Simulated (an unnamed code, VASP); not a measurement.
Pb: VASP beside the unnamed code

The input POSCAR:

```
Pb
1.0
    0.0000000000      2.4750200000      2.4750200000
    2.4750200000      0.0000000000      2.4750200000
    2.4750200000      2.4750200000      0.0000000000
Pb
1
Direct
    0.0000000000      0.0000000000      0.0000000000
```

File INCAR.step1:

```
SYSTEM = Pb
ALGO = Normal
EDIFF = 1E-5
ENCUT = 520
GGA = PE
GGA_COMPAT = .False.
ISIF = 2
ISMEAR = -1
KPAR = 4
LASPH = .True.
LCHARG = .False.
LORBIT = 11
LORBMOM = .True.
LREAL = .False.
LSORBIT = .True.
LWAVE = .True.
MAGMOM = 0 0 0
NBANDS = 25
NELM = 150
PREC = Accurate
SIGMA = 0.05
```

File INCAR.step2:

```
SYSTEM = Pb
AEXX = 0.25
ALGO = Normal
EDIFF = 1E-6
ENCUT = 520
GGA = PE
GGA_COMPAT = .False.
ISIF = 2
ISMEAR = -1
ISTART = 1
KPAR = 4
LASPH = .True.
LCHARG = .False.
LHFCALC = .True.
LORBIT = 11
LORBMOM = .True.
LREAL = .False.
LSORBIT = .True.
LWAVE = .False.
MAGMOM = 0 0 0
NBANDS = 25
NELM = 150
PREC = Accurate
PRECFOCK = Normal
SIGMA = 0.05
```

The input KPOINTS:

```
k-points
0
Gamma
  7 7 7
  0 0 0
```

input.yaml

```yaml
crystal:
  lattice:
    - [0.0, 2.47502, 2.47502]
    - [2.47502, 0.0, 2.47502]
    - [2.47502, 2.47502, 0.0]
  atoms:
    - { symbol: Pb, position: [0.0, 0.0, 0.0] }
hamiltonian:
  xc: pbe0
  pseudopotentials: { kind: paw_fr }
kpoints:
  mp_grid: { grid: [7, 7, 7] }
scf:
  occupations: { method: fermi_dirac, width: 0.05 }
  n_extra_bands: 6
output:
  forces: true
  stress: true
  eigenvalues: true
  dos: { projected: false, de: 0.05 }
  write_density: true
  write_potential: true
  elf: true
  volumetric_format: npy
magnetization:
  noncollinear: true
  spin_orbit: true
accuracy: medium
```

Alike in both runs: functional PBE0; k mesh 7 × 7 × 7; occupations fermi-dirac, width 0.05 eV; non-collinear spin, spin-orbit coupling.

|  | VASP | unnamed code |
| --- | --- | --- |
| version | VASP 6.6.1 | unnamed code |
| potentials or method | VASP PAW PBE potentials, release 64 (Pb_d) | unnamed-code PAW |
| plane-wave cutoff (eV) | 520 | 420 |
| valence electrons in the cell | 14 | 14 |
| task | single point | density of states |

```csv
,VASP,unnamed code,unnamed code less VASP
pressure (GPa),1.4,1.4,0.00
```

The functional is the same, so the differences come from potentials, cutoffs and numerics.

Run times:

- unnamed code: 290 s of wall time on 1 thread of an Arm Neoverse V1, started by `dft run input.yaml --threads 1 --pin off --max-ram 2560MiB --backend cpu --events-out ev --progress --plain --runs-dir out`.

Each run was timed once on a shared host, so it is rough. A time includes anything else that the run computed. The unnamed code was a development build. These times show the scale of the cost.
